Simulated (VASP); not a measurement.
Set up this calculation in VASP 6.6.1, as the native input.

| Item | Value |
| --- | --- |
| Task | relaxation of cell and atoms |
| Functional | PBE |
| Potentials or basis | VASP PAW PBE potentials, release 64 (Sn_d, Ge_d, O) |
| Cutoff | 600 eV |
| k mesh | 8 × 8 × 6 |
| Occupations | gaussian, width 0.02 eV |
| Spin | no spin polarisation |
| Dipole correction | no |
| Further INCAR settings | ALGO = Normal; EDIFF = 1e-07; IBRION = 2; EDIFFG = -0.01; NSW = 100; ISIF = 3 |

The structure of SnGeO2 lies in POSCAR:

```
SnGeO2
1.0
    3.7482967000      0.0000000000      0.0000000000
    0.0000000000      3.7482967000      0.0000000000
    0.0000000000      0.0000000000      4.8073266000
Sn Ge O
1 1 2
Direct
    0.5000000000      0.5000000000      0.2405360000
    0.0000000000      0.0000000000      0.7829190000
    0.0000000000      0.5000000000      0.9882720000
    0.5000000000      0.0000000000      0.9882720000
```

These files were run (other wordings do the same):

INCAR

```
SYSTEM = SnGeO2
PREC = Accurate
ENCUT = 600
EDIFF = 1E-7
ISMEAR = 0
SIGMA = 0.02
LREAL = .FALSE.
LASPH = .TRUE.
NELM = 80
ALGO = Normal
ISIF = 3
LWAVE = .FALSE.
LCHARG = .FALSE.
GGA = PE
IBRION = 2
NSW = 100
EDIFFG = -0.01
```

KPOINTS

```
Automatic mesh
0
G
  8 8 6
  0 0 0
```

Potentials or basis: VASP PAW PBE potentials, release 64 (Sn_d, Ge_d, O).

Command:

```sh
$ cat potpaw_PBE.64/Sn_d/POTCAR potpaw_PBE.64/Ge_d/POTCAR potpaw_PBE.64/O/POTCAR > POTCAR
$ mpirun -np 1 vasp_std > vasp.out
```

It gave:

| Property | Result |
| --- | --- |
| Relaxed volume | 16.85 Å³/atom |
| Relaxed cell | a = 3.747 Å, b = 3.747 Å, c = 4.802 Å, α = 90.00°, β = 90.00°, γ = 90.00° |
| Space group after relaxing (to 0.1 Å) | P4mm (No. 99) |
| Energy gained by relaxing | 0.1 meV/atom |
| Ionic steps | 6 |
| Pressure after relaxing | 0.0 GPa |
| Largest force after relaxing | 0.007 eV/Å |
| Band gap on the k mesh | 0.97 eV (least direct gap 2.19 eV) |

Caveat: spin-orbit coupling is left out, which moves the levels of the heavy elements.

Run time: 7.4 min on 1 thread of Intel(R) Xeon(R) Platinum 8488C (Sapphire Rapids) (shared host), peak memory 0.28 GiB.
